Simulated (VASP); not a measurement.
# ScAlN2 (P4/mmm) in VASP: notebook

Runs on ScAlN2. Level: PBE. Tasks: single point.

All numbers are computed with VASP 6.6.1; they aren't measurements. Logs are shortened: lines on timing, memory, paths and dates and some standing lists are left out, and cuts for length are marked.

### Step 1. The cell of the first run

It takes space group P4/mmm (No. 123, tetragonal). The conventional cell has a = 3.045 Å, b = 3.045 Å, c = 4.319 Å, α = 90.00°, β = 90.00°, γ = 90.00°. Within 2.8 Å of Sc (site symmetry 4/mmm) lie 6 N at 2.15 to 2.16 Å. N (site symmetry 4/mmm) has 4 Al at 2.15 Å and 2 Sc at 2.16 Å within 2.8 Å. N (site symmetry 4/mmm) has 4 Sc at 2.15 Å and 2 Al at 2.16 Å within 2.8 Å. Al (site symmetry 4/mmm) has 6 N at 2.15 to 2.16 Å within 2.8 Å.

### Step 2. Single point, PBE

INCAR

```
SYSTEM = ScAlN2
ALGO     = Normal         ! electronic algorithm
EDIFF    = 1E-7           ! SCF threshold, eV
ENCUT    = 520            ! plane-wave cutoff, eV
GGA      = PE             ! functional
ISIF     = 2              ! what is computed and relaxed
ISMEAR   = 0              ! smearing method
LASPH    = .TRUE.         ! aspherical terms in the spheres
LCHARG   = .TRUE.         ! write CHGCAR
LELF     = .TRUE.         ! ELF
LREAL    = .FALSE.        ! projectors in reciprocal space
LVHAR    = .TRUE.       
LWAVE    = .FALSE.        ! write WAVECAR
NBANDS   = 20             ! bands
NELM     = 100            ! most SCF steps
PREC     = Accurate       ! precision mode
SIGMA    = 0.01           ! smearing width, eV
```

KPOINTS

```
k-points
0
G
  4 4 4
  0 0 0
```

POSCAR

```
ScAlN2
1.0
    3.0446085504      0.0000000000      0.0000000000
    0.0000000000      3.0446085504      0.0000000000
    0.0000000000      0.0000000000      4.3189807924
Sc N Al
1 2 1
Direct
    0.0000000000      0.0000000000      0.0000000000
    0.0000000000      0.0000000000      0.5000000000
    0.5000000000      0.5000000000      0.0000000000
    0.5000000000      0.5000000000      0.5000000000
```

Potentials or basis: VASP PAW PBE potentials, release 64 (Sc_sv, N, Al).

Command:

```bash
cat potpaw_PBE.64/Sc_sv/POTCAR potpaw_PBE.64/N/POTCAR potpaw_PBE.64/Al/POTCAR > POTCAR
mpirun -np 1 vasp_std > vasp.out
```

OUTCAR:

```text
SYSTEM = ScAlN2
   EDIFF = 1E-7
   ENCUT = 520
   GGA = PE
   ISIF = 2
   ISMEAR = 0
   LASPH = .TRUE.
   LREAL = .FALSE.
   NELM = 100
   PREC = Accurate

 ion  position               nearest neighbor table
   1  0.000  0.000  0.000-   3 2.15   3 2.15   3 2.15   3 2.15   2 2.16   2 2.16   4 3.05   4 3.05
                             4 3.05   4 3.05   4 3.05   4 3.05   4 3.05   4 3.05
   2  0.000  0.000  0.500-   4 2.15   4 2.15   4 2.15   4 2.15   1 2.16   1 2.16
   3  0.500  0.500  0.000-   1 2.15   1 2.15   1 2.15   1 2.15   4 2.16   4 2.16
   4  0.500  0.500  0.500-   2 2.15   2 2.15   2 2.15   2 2.15   3 2.16   3 2.16   1 3.05   1 3.05
                             1 3.05   1 3.05   1 3.05   1 3.05   1 3.05   1 3.05

  LATTYP: Found a simple tetragonal cell.
 ALAT       =     3.0446085504
 C/A-ratio  =     1.4185668604

  Lattice vectors:

 A1 = (   3.0446085504,   0.0000000000,   0.0000000000)
 A2 = (   0.0000000000,   3.0446085504,   0.0000000000)
 A3 = (   0.0000000000,   0.0000000000,   4.3189807924)

Analysis of symmetry for initial positions (statically):
=====================================================================
 Subroutine PRICEL returns:
 Original cell was already a primitive cell.

 Routine SETGRP: Setting up the symmetry group for a
 simple tetragonal supercell.

 Subroutine GETGRP returns: Found 16 space group operations
 (whereof 16 operations were pure point group operations)
 out of a pool of 16 trial point group operations.

The static configuration has the point symmetry D_4h.

Analysis of symmetry for dynamics (positions and initial velocities):
=====================================================================
 Subroutine PRICEL returns:
 Original cell was already a primitive cell.

 Routine SETGRP: Setting up the symmetry group for a
 simple tetragonal supercell.

 Subroutine GETGRP returns: Found 16 space group operations
 (whereof 16 operations were pure point group operations)
 out of a pool of 16 trial point group operations.

The dynamic configuration has the point symmetry D_4h.

 Subroutine INISYM returns: Found 16 space group operations
 (whereof 16 operations are pure point group operations),
 and found     1 'primitive' translations

----------------------------------------------------------------------------------------
[... 87 lines left out ...]
   LASPH  =      T    aspherical Exc in radial PAW
   ENCUT  =  520.0 eV  38.22 Ry    6.18 a.u.   5.66  5.66  8.03*2*pi/ulx,y,z
   NELM   =    100;   NELMIN=  2; NELMDL= -5     # of ELM steps
   EDIFF  = 0.1E-06   stopping-criterion for ELM
   LREAL  =      F    real-space projection
   EDIFFG = 0.1E-05   stopping-criterion for IOM
   NSW    =      0    number of steps for IOM
   IBRION =     -1    ionic relax: 0-MD 1-quasi-New 2-CG
   NFREE  =      0    steps in history (QN), initial steepest desc. (CG)
   ISIF   =      2    stress and relaxation
   ISYM   =      2    0-nonsym 1-usesym 2-fastsym
   POTIM  = 0.5000    time-step for ionic-motion
   TEBEG  =    0.0;   TEEND  =   0.0 temperature during run
   PSTRESS=    0.0 pullay stress
   NELECT =      24.0000    total number of electrons
   NUPDOWN=      -1.0000    fix difference up-down
   EMIN   =  10.00;   EMAX   =-10.00  energy-range for DOS
   EFERMI =   0.00;   METHOD = LEGACY
   ISMEAR =     0;   SIGMA  =   0.01  broadening in eV -4-tet -1-fermi 0-gaus
   EFERMI_NEDOS =   21; number of points for ismear=-14 and -15
   IALGO  =     38    algorithm
   IMIX   =      4    mixing-type and parameters
     AMIX     =   0.40;   BMIX     =  1.00
     AMIX_MAG =   1.60;   BMIX_MAG =  1.00
  volume/ion in A,a.u.               =      10.01        67.54
  Fermi-wavevector in a.u.,A,eV,Ry     =   1.380375  2.608531 25.925030  1.905436
  Thomas-Fermi vector in A             =   2.505258
   LORBIT       =      0    0 simple, 1 ext, 2 COOP (PROOUT), +10 PAW based schemes
   GGA     = PE    functional components
   LHFCALC =     F    Hartree Fock is set to
   AEXX    =    0.0000 exact exchange contribution
   IVDW    =     0    specifies the selected vdW correction
   LEPSILON=     F    determine dielectric tensor
   LRPA    =     F    only Hartree local field effects (RPA)
 non-spin polarized calculation
 Gauss-broadening in eV      SIGMA  =   0.01
  energy-cutoff  :      520.00
  volume of cell :       40.04
 maximum number of plane-waves:      1092
 NGX is ok and might be reduce to    24
   NGX = 11   NGY = 11   NGZ = 17

 number of electron      24.0000009 magnetization

 Free energy of the ion-electron system (eV)
  ---------------------------------------------------
  ext. energy  EPLUGINS =         0.00000000
  ---------------------------------------------------
  free energy    TOTEN  =       -32.10361651 eV

  energy without entropy =      -32.10361651  energy(sigma->0) =      -32.10361651

 E-fermi :   7.6526     XC(G=0): -12.0024

 val. band max:        7.5450339513   @ k =   0.0000   0.0000   0.0000
 cond. band min:       8.1870405715   @ k =   0.0000   0.0000   0.0000
 fundamental gap:      0.6420066202
 Fermi energy:         7.6526202478

 k-point     1 :       0.0000    0.0000    0.0000
  band No.  band energies     occupation
      1     -40.2746      2.00000
      2     -19.0734      2.00000
      3     -18.7800      2.00000
      4     -18.7800      2.00000
      5      -8.1428      2.00000
      6      -5.7517      2.00000
[... 403 lines left out ...]
     19      16.8041      0.00000
     20      16.9071      0.00000

------------------------ aborting loop because EDIFF is reached ----------------------------------------

  FORCE on cell =-STRESS in cart. coord.  units (eV):
  Direction    XX          YY          ZZ          XY          YZ          ZX
  --------------------------------------------------------------------------------------
  -------------------------------------------------------------------------------------
  Total        1.2279297      1.2279297      0.9921127      0.0000000     -0.0000000     -0.0000000
  in kB       49.1405366     49.1405366     39.7033715      0.0000000     -0.0000000     -0.0000000
  external PRESSURE =      45.9948149 kB  Pullay stress =       0.0000000 kB

 VOLUME and BASIS-vectors are now :
 -----------------------------------------------------------------------------
  energy-cutoff  :      520.00
  volume of cell :       40.04
      direct lattice vectors                 reciprocal lattice vectors
     3.044608550  0.000000000  0.000000000     0.328449449  0.000000000  0.000000000
     0.000000000  3.044608550  0.000000000     0.000000000  0.328449449  0.000000000
     0.000000000  0.000000000  4.318980792     0.000000000  0.000000000  0.231536107

 POSITION                                       TOTAL-FORCE (eV/Angst)
 -----------------------------------------------------------------------------------
      0.00000      0.00000      0.00000         0.000000      0.000000      0.000000
      0.00000      0.00000      2.15949         0.000000      0.000000      0.000000
      1.52230      1.52230      0.00000         0.000000      0.000000      0.000000
      1.52230      1.52230      2.15949         0.000000      0.000000      0.000000
 -----------------------------------------------------------------------------------
    total drift:                                0.000000     -0.000000     -0.000000

  FREE ENERGIE OF THE ION-ELECTRON SYSTEM (eV)
  ---------------------------------------------------
  free  energy   TOTEN  =       -32.1036165054 eV

  energy  without entropy=      -32.1036165054  energy(sigma->0) =      -32.10361651
```

Wall time 22 s (1 thread of AMD EPYC 7R13, shared host); peak memory 0.13 GiB.

Results:

| Quantity | Value |
| --- | --- |
| Free energy | -32.1036 eV |
| Pressure | 4.6 GPa |
| Band gap on the k mesh | 0.64 eV, direct |

Stress tensor (GPa, compression positive):
```
4.91 0.00 0.00
0.00 4.91 0.00
0.00 0.00 3.97
```

Caveat: the k points lie up to 0.52 Å⁻¹ apart. A hybrid or GW would open this gap; PBE tends to underestimate it.

### Step 3. Single point, PBE (volume changed by +5%)

INCAR

```
PREC = Accurate
ENCUT = 520
EDIFF = 1E-6
ISMEAR = 0
SIGMA = 0.01
LREAL = False
LASPH = True
NELM = 60
ALGO = Normal
ISIF = 2
LWAVE = False
LCHARG = False
GGA = PE
NBANDS = 20
```

KPOINTS

```
Automatic mesh
0
Gamma
  4 4 4
```

POSCAR

```
ScAlN2
1.0
    3.0945290386      0.0000000000      0.0000000000
    0.0000000000      3.0945290386      0.0000000000
    0.0000000000      0.0000000000      4.3897963426
Sc N Al
1 2 1
Direct
    0.0000000000      0.0000000000      0.0000000000
    0.0000000000      0.0000000000      0.5000000000
    0.5000000000      0.5000000000      0.0000000000
    0.5000000000      0.5000000000      0.5000000000
```

Potentials or basis: VASP PAW PBE potentials, release 64 (Sc_sv, N, Al).

Command:

```bash
cat potpaw_PBE.64/Sc_sv/POTCAR potpaw_PBE.64/N/POTCAR potpaw_PBE.64/Al/POTCAR > POTCAR
mpirun -np 1 vasp_std > vasp.out
```

OUTCAR:

```text
PREC = Accurate
   ENCUT = 520
   EDIFF = 1E-6
   ISMEAR = 0
   LREAL = False
   LASPH = True
   NELM = 60
   ISIF = 2
   GGA = PE

 ion  position               nearest neighbor table
   1  0.000  0.000  0.000-   3 2.19   3 2.19   3 2.19   3 2.19   2 2.19   2 2.19   4 3.10   4 3.10
                             4 3.10   4 3.10   4 3.10   4 3.10   4 3.10   4 3.10
   2  0.000  0.000  0.500-   4 2.19   4 2.19   4 2.19   4 2.19   1 2.19   1 2.19
   3  0.500  0.500  0.000-   1 2.19   1 2.19   1 2.19   1 2.19   4 2.19   4 2.19
   4  0.500  0.500  0.500-   2 2.19   2 2.19   2 2.19   2 2.19   3 2.19   3 2.19   1 3.10   1 3.10
                             1 3.10   1 3.10   1 3.10   1 3.10   1 3.10   1 3.10

  LATTYP: Found a simple tetragonal cell.
 ALAT       =     3.0945290386
 C/A-ratio  =     1.4185668604

  Lattice vectors:

 A1 = (   3.0945290386,   0.0000000000,   0.0000000000)
 A2 = (   0.0000000000,   3.0945290386,   0.0000000000)
 A3 = (   0.0000000000,   0.0000000000,   4.3897963426)

Analysis of symmetry for initial positions (statically):
=====================================================================
 Subroutine PRICEL returns:
 Original cell was already a primitive cell.

 Routine SETGRP: Setting up the symmetry group for a
 simple tetragonal supercell.

 Subroutine GETGRP returns: Found 16 space group operations
 (whereof 16 operations were pure point group operations)
 out of a pool of 16 trial point group operations.

The static configuration has the point symmetry D_4h.

Analysis of symmetry for dynamics (positions and initial velocities):
=====================================================================
 Subroutine PRICEL returns:
 Original cell was already a primitive cell.

 Routine SETGRP: Setting up the symmetry group for a
 simple tetragonal supercell.

 Subroutine GETGRP returns: Found 16 space group operations
 (whereof 16 operations were pure point group operations)
 out of a pool of 16 trial point group operations.

The dynamic configuration has the point symmetry D_4h.
[... 115 lines left out ...]
     AMIX     =   0.40;   BMIX     =  1.00
     AMIX_MAG =   1.60;   BMIX_MAG =  1.00
  volume/ion in A,a.u.               =      10.51        70.92
  Fermi-wavevector in a.u.,A,eV,Ry     =   1.358107  2.566451 25.095339  1.844455
  Thomas-Fermi vector in A             =   2.484969
   LORBIT       =      0    0 simple, 1 ext, 2 COOP (PROOUT), +10 PAW based schemes
   GGA     = PE    functional components
   LHFCALC =     F    Hartree Fock is set to
   AEXX    =    0.0000 exact exchange contribution
   IVDW    =     0    specifies the selected vdW correction
   LEPSILON=     F    determine dielectric tensor
   LRPA    =     F    only Hartree local field effects (RPA)
 non-spin polarized calculation
 Gauss-broadening in eV      SIGMA  =   0.01
  energy-cutoff  :      520.00
  volume of cell :       42.04
 maximum number of plane-waves:      1176
 NGX is ok and might be reduce to    24
   NGX = 11   NGY = 11   NGZ = 17

 number of electron      23.9999993 magnetization

 Free energy of the ion-electron system (eV)
  ---------------------------------------------------
  ext. energy  EPLUGINS =         0.00000000
  ---------------------------------------------------
  free energy    TOTEN  =       -32.09575018 eV

  energy without entropy =      -32.09575018  energy(sigma->0) =      -32.09575018

 E-fermi :   7.1498     XC(G=0): -11.7669

 val. band max:        7.0340838387   @ k =   0.0000   0.0000   0.0000
 cond. band min:       7.7713298363   @ k =   0.0000   0.0000   0.0000
 fundamental gap:      0.7372459976
 Fermi energy:         7.1497889707

 k-point     1 :       0.0000    0.0000    0.0000
  band No.  band energies     occupation
      1     -40.9666      2.00000
      2     -19.7238      2.00000
      3     -19.4749      2.00000
      4     -19.4749      2.00000
      5      -8.3290      2.00000
      6      -6.0775      2.00000
[... 403 lines left out ...]
     19      15.8434      0.00000
     20      16.2236      0.00000

------------------------ aborting loop because EDIFF is reached ----------------------------------------

  FORCE on cell =-STRESS in cart. coord.  units (eV):
  Direction    XX          YY          ZZ          XY          YZ          ZX
  --------------------------------------------------------------------------------------
  -------------------------------------------------------------------------------------
  Total       -1.4289589     -1.4289589     -1.6117609      0.0000000      0.0000000      0.0000000
  in kB      -54.4624059    -54.4624059    -61.4296008      0.0000000      0.0000000      0.0000000
  external PRESSURE =     -56.7848042 kB  Pullay stress =       0.0000000 kB

 VOLUME and BASIS-vectors are now :
 -----------------------------------------------------------------------------
  energy-cutoff  :      520.00
  volume of cell :       42.04
      direct lattice vectors                 reciprocal lattice vectors
     3.094529039  0.000000000  0.000000000     0.323150950  0.000000000  0.000000000
     0.000000000  3.094529039  0.000000000     0.000000000  0.323150950  0.000000000
     0.000000000  0.000000000  4.389796343     0.000000000  0.000000000  0.227801001

 POSITION                                       TOTAL-FORCE (eV/Angst)
 -----------------------------------------------------------------------------------
      0.00000      0.00000      0.00000         0.000000      0.000000      0.000000
      0.00000      0.00000      2.19490         0.000000      0.000000      0.000000
      1.54726      1.54726      0.00000         0.000000      0.000000      0.000000
      1.54726      1.54726      2.19490         0.000000      0.000000      0.000000
 -----------------------------------------------------------------------------------
    total drift:                                0.000000     -0.000000     -0.000000

  FREE ENERGIE OF THE ION-ELECTRON SYSTEM (eV)
  ---------------------------------------------------
  free  energy   TOTEN  =       -32.0957501757 eV

  energy  without entropy=      -32.0957501757  energy(sigma->0) =      -32.09575018
```

stdout:

```text
POSCAR found type information on POSCAR ScN Al
 POSCAR found :  3 types and       4 ions
 scaLAPACK will be used
 LDA part: xc-table for (Slater+PW92), standard interpolation
 POSCAR, INCAR and KPOINTS ok, starting setup
 FFT: planning ... GRIDC
 FFT: planning ... GRID_SOFT
 FFT: planning ... GRID
 WAVECAR not read
 entering main loop
```

Run time: 28 s. Hardware: 1 thread of AMD EPYC 7R13, shared host; peak memory 0.13 GiB.

What came out:

```yaml
Free_energy: -32.0958 eV
Pressure: -5.7 GPa
Band_gap_on_the_k_mesh: 0.74 eV, direct
```

Caveat: the k points lie up to 0.51 Å⁻¹ apart.

### Step 4. Single point, PBE (volume changed by +10%)

INCAR

```
SYSTEM = ScAlN2
PREC     = Accurate       ! precision mode
ENCUT    = 520            ! plane-wave cutoff, eV
EDIFF    = 1E-6           ! SCF threshold, eV
ISMEAR   = 0              ! smearing method
SIGMA    = 0.01           ! smearing width, eV
LREAL    = .FALSE.        ! projectors in reciprocal space
LASPH    = .TRUE.         ! aspherical terms in the spheres
NELM     = 60             ! most SCF steps
ALGO     = Normal         ! electronic algorithm
ISIF     = 2              ! what is computed and relaxed
LWAVE    = .FALSE.        ! write WAVECAR
LCHARG   = .FALSE.        ! write CHGCAR
GGA      = PE             ! functional
NBANDS   = 20             ! bands
```

KPOINTS

```
Automatic mesh
0
G
  4 4 4
  0 0 0
```

POSCAR

```
ScAlN2
1.0
    3.1428888659      0.0000000000      0.0000000000
    0.0000000000      3.1428888659      0.0000000000
    0.0000000000      0.0000000000      4.4583979911
Sc N Al
1 2 1
Direct
    0.0000000000      0.0000000000      0.0000000000
    0.0000000000      0.0000000000      0.5000000000
    0.5000000000      0.5000000000      0.0000000000
    0.5000000000      0.5000000000      0.5000000000
```

Command:

```bash
cat potpaw_PBE.64/Sc_sv/POTCAR potpaw_PBE.64/N/POTCAR potpaw_PBE.64/Al/POTCAR > POTCAR
mpirun -np 1 vasp_std > vasp.out
```

It took 28 s on 1 thread of AMD EPYC 7R13, shared host; peak memory 0.13 GiB.

Results (log left out):

```yaml
Free_energy: -31.9745 eV
Pressure: -13.6 GPa
Band_gap_on_the_k_mesh: 0.81 eV, direct
```

Stress tensor (GPa, compression positive):
```
-13.48   0.00   0.00
  0.00 -13.48   0.00
  0.00   0.00 -13.98
```

Levels at points of the mesh, in eV from the valence-band top:
```tsv
k point	band 9	band 10	band 11	band 12	band 13	band 14	band 15	band 16
(0.00, 0.00, 0.00)	-1.96	-0.04	0.00	0.00	0.81	1.50	3.64	3.64
(0.50, 0.00, 0.00)	-4.13	-2.58	-1.61	-1.09	4.10	4.33	4.77	5.72
(0.50, 0.50, 0.00)	-2.72	-1.24	-1.24	-0.79	1.33	1.33	1.47	5.19
(0.00, 0.00, 0.50)	-2.00	-2.00	-0.46	-0.46	1.04	4.29	4.39	4.80
(0.50, 0.00, 0.50)	-2.62	-2.53	-1.41	-1.26	4.35	4.67	4.97	4.98
(0.50, 0.50, 0.50)	-3.92	-2.59	-2.21	-2.21	3.66	3.66	4.81	5.65
```

Caveat: the k points lie up to 0.50 Å⁻¹ apart.

### Step 5. The runs side by side

| cell | gap on the mesh (eV) | pressure (GPa) |
| --- | --- | --- |
| a = 3.045, b = 3.045, c = 4.319 Å, 4 atoms | 0.64 | 4.6 |
| a = 3.095, b = 3.095, c = 4.390 Å, 4 atoms | 0.74 | -5.7 |
| a = 3.143, b = 3.143, c = 4.458 Å, 4 atoms | 0.81 | -13.6 |

Alike in all rows: task single point; level PBE; potentials or basis VASP PAW PBE potentials, release 64 (Sc_sv, N, Al); no spin polarisation; k mesh 4 × 4 × 4; cutoff (eV) 520; smearing gaussian 0.01 eV.

Caveats: all runs use coarse meshes.

Absolute energies hang on the potentials; compare differences alone.
